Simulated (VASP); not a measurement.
# ZnCu (Pm-3m) in VASP: further runs, part 2 of 2

VASP 6.6.1.

### 3 Single point, PBE (13.03 Å³/atom)

This run uses another cell than the first one, of 13.03 Å³/atom.

The input, INCAR:

```
SYSTEM = ZnCu
PREC = Accurate
ENCUT = 520
EDIFF = 1E-6
ISMEAR = -1
SIGMA = 0.08
LREAL = .False.
LASPH = .True.
NELM = 80
ALGO = Normal
ISIF = 2
LWAVE = .False.
LCHARG = .False.
GGA = PE
NBANDS = 18
```

The input, KPOINTS:

```
regular mesh
0
Gamma
  14 14 14
  0 0 0
```

The input, POSCAR:

```
ZnCu
1.0
    2.9645038796      0.0000000000      0.0000000000
    0.0000000000      2.9645038796      0.0000000000
    0.0000000000      0.0000000000      2.9645038796
Zn Cu
1 1
Direct
    0.5000000000      0.5000000000      0.5000000000
    0.0000000000      0.0000000000      0.0000000000
```

Potentials or basis: VASP PAW PBE potentials, release 64 (Zn, Cu).

Started as:

```bash
$ cat potpaw_PBE.64/Zn/POTCAR potpaw_PBE.64/Cu/POTCAR > POTCAR
$ mpirun -np 1 vasp_std > vasp.out
```

OUTCAR:

```text
SYSTEM = ZnCu
   PREC = Accurate
   ENCUT = 520
   EDIFF = 1E-6
   ISMEAR = -1
   LREAL = .False.
   LASPH = .True.
   NELM = 80
   ISIF = 2
   GGA = PE

 ion  position               nearest neighbor table
   1  0.500  0.500  0.500-   2 2.57   2 2.57   2 2.57   2 2.57   2 2.57   2 2.57   2 2.57   2 2.57

   2  0.000  0.000  0.000-   1 2.57   1 2.57   1 2.57   1 2.57   1 2.57   1 2.57   1 2.57   1 2.57

  LATTYP: Found a simple cubic cell.
 ALAT       =     2.9645038796

  Lattice vectors:

 A1 = (   2.9645038796,   0.0000000000,   0.0000000000)
 A2 = (   0.0000000000,   2.9645038796,   0.0000000000)
 A3 = (   0.0000000000,   0.0000000000,   2.9645038796)

Analysis of symmetry for initial positions (statically):
=====================================================================
 Subroutine PRICEL returns:
 Original cell was already a primitive cell.

 Routine SETGRP: Setting up the symmetry group for a
 simple cubic supercell.

 Subroutine GETGRP returns: Found 48 space group operations
 (whereof 48 operations were pure point group operations)
 out of a pool of 48 trial point group operations.

[... 158 lines left out ...]
  free energy    TOTEN  =        -5.02053980 eV

  energy without entropy =       -5.01163423  energy(sigma->0) =       -5.01608701

 E-fermi :   5.3695     XC(G=0): -12.2914

 val. band max:        5.2880897299   @ k =   0.5000   0.5000   0.2143
 cond. band min:       5.3805423640   @ k =   0.4286   0.3571   0.2143
 fundamental gap:      0.0924526341
 Fermi energy:         5.3695327496

 k-point     1 :       0.0000    0.0000    0.0000
  band No.  band energies     occupation
      1      -4.8316      2.00000
      2      -2.4308      2.00000
      3      -2.4308      2.00000
      4      -1.7676      2.00000
      5      -1.7676      2.00000
      6      -1.7676      2.00000
[... 481 lines left out ...]
      5      -1.8170      2.00000
      6      -1.2572      2.00000
[... 10 lines left out ...]
     17      20.9433      0.00000
     18      21.9018      0.00000

 [... further k-points ...]

------------------------ aborting loop because EDIFF is reached ----------------------------------------

  FORCE on cell =-STRESS in cart. coord.  units (eV):
  Direction    XX          YY          ZZ          XY          YZ          ZX
  --------------------------------------------------------------------------------------
  -------------------------------------------------------------------------------------
  Total        0.0640369      0.0640369      0.0640369      0.0000000      0.0000000      0.0000000
  in kB        3.9380850      3.9380850      3.9380850      0.0000000      0.0000000      0.0000000
  external PRESSURE =       3.9380850 kB  Pullay stress =       0.0000000 kB

 VOLUME and BASIS-vectors are now :
 -----------------------------------------------------------------------------
  energy-cutoff  :      520.00
  volume of cell :       26.05
      direct lattice vectors                 reciprocal lattice vectors
     2.964503880  0.000000000  0.000000000     0.337324571  0.000000000  0.000000000
     0.000000000  2.964503880  0.000000000     0.000000000  0.337324571  0.000000000
     0.000000000  0.000000000  2.964503880     0.000000000  0.000000000  0.337324571

 POSITION                                       TOTAL-FORCE (eV/Angst)
 -----------------------------------------------------------------------------------
      1.48225      1.48225      1.48225         0.000000      0.000000      0.000000
      0.00000      0.00000      0.00000         0.000000      0.000000      0.000000
 -----------------------------------------------------------------------------------
    total drift:                                0.000000      0.000000     -0.000000

  FREE ENERGIE OF THE ION-ELECTRON SYSTEM (eV)
  ---------------------------------------------------
  free  energy   TOTEN  =        -5.0205397999 eV

  energy  without entropy=       -5.0116342286  energy(sigma->0) =       -5.01608701
```

OSZICAR:

```text
N       E                     dE             d eps       ncg     rms          rms(c)
DAV:   1     0.110495835764E+03    0.11050E+03   -0.11360E+04  4712   0.210E+03
DAV:   2    -0.164523797919E+01   -0.11214E+03   -0.10762E+03  4342   0.294E+02
DAV:   3    -0.604721676096E+01   -0.44020E+01   -0.43691E+01  4888   0.722E+01
DAV:   4    -0.608309261068E+01   -0.35876E-01   -0.35865E-01  4944   0.603E+00
DAV:   5    -0.608358969006E+01   -0.49708E-03   -0.49706E-03  4828   0.730E-01    0.937E+00
DAV:   6    -0.597449129087E+01    0.10910E+00   -0.14563E+01  4608   0.901E+01    0.610E+00
DAV:   7    -0.503018753206E+01    0.94430E+00   -0.31990E+00  4664   0.853E+01    0.216E+00
DAV:   8    -0.502892855976E+01    0.12590E-02   -0.13307E-01  5968   0.485E+00    0.119E+00
DAV:   9    -0.502055784908E+01    0.83707E-02   -0.11458E-02  4846   0.235E+00    0.585E-02
DAV:  10    -0.502055276919E+01    0.50799E-05   -0.75931E-04  6620   0.580E-01    0.505E-02
DAV:  11    -0.502054166457E+01    0.11105E-04   -0.11255E-04  5058   0.300E-01    0.945E-03
DAV:  12    -0.502054001469E+01    0.16499E-05   -0.91609E-06  5220   0.637E-02    0.753E-04
DAV:  13    -0.502053979991E+01    0.21478E-06   -0.26689E-07  2350   0.613E-03
   1 F= -.50205398E+01 E0= -.50160870E+01  d E =-.890557E-02
```

Run time: 33 s. Hardware: 1 thread of AMD EPYC 7R13 (Zen 3), shared host; peak memory 0.15 GiB.

What came out:

```yaml
Free_energy: -5.0205 eV
Pressure: 0.4 GPa
Band_gap_on_the_k_mesh: zero (an odd number of electrons rules out a gap without spin polarisation)
```

The gap in the log of VASP goes by the Fermi energy; the results here count the filled bands.